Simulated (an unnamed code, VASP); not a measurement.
**One calculation of P, two programs**

```
P
1.0
     1.64969   -5.51002    0.00000
     1.64969    5.51002    0.00000
     0.00000    0.00000    4.55802
P
4
Direct
  0.90461 0.09539 0.08853
  0.59539 0.40461 0.58853
  0.09539 0.90461 0.91147
  0.40461 0.59539 0.41147
```

Alike in both runs: functional r2SCAN; k mesh 12 × 12 × 8; occupations gaussian, width 0.01 eV; no spin polarisation.

The unnamed code relaxed the structure, and its values are those at the end. VASP's run is a single point on that final structure, the one shown.

|  | VASP | unnamed code |
| --- | --- | --- |
| version | VASP 6.6.1 | unnamed code |
| potentials or method | VASP PAW PBE potentials, release 64 (P) | scalar-relativistic, plane waves, PAW |
| plane-wave cutoff (eV) | 520 | 500 |
| valence electrons in the cell | 20 | 20 |

```csv
,VASP,unnamed code,unnamed code less VASP
gap on the k mesh at the Fermi level (eV),0.27,0.25,-0.023
least direct gap on the mesh (eV),0.27,0.25,-0.023
pressure (GPa),-0.6,0.0,+0.62
rms of the force components (eV/Å),0.057,0.002,-0.0547
```

VASP's potentials were made for PBE, not for r2SCAN. The functional is the same, so the differences come from potentials, cutoffs and numerics.

Run times:

- unnamed code: 56 s of wall time on 4 threads of an Arm Neoverse V1, started by `dft run input.yaml --threads 4 --pin off --max-ram 10240MiB --backend cpu --events-out ev --progress --plain --runs-dir out`.

Each time is that of a single run on a host shared with other jobs, which can slow it. The unnamed code's time covers its whole relaxation, of 6 steps. The unnamed code was a development build.
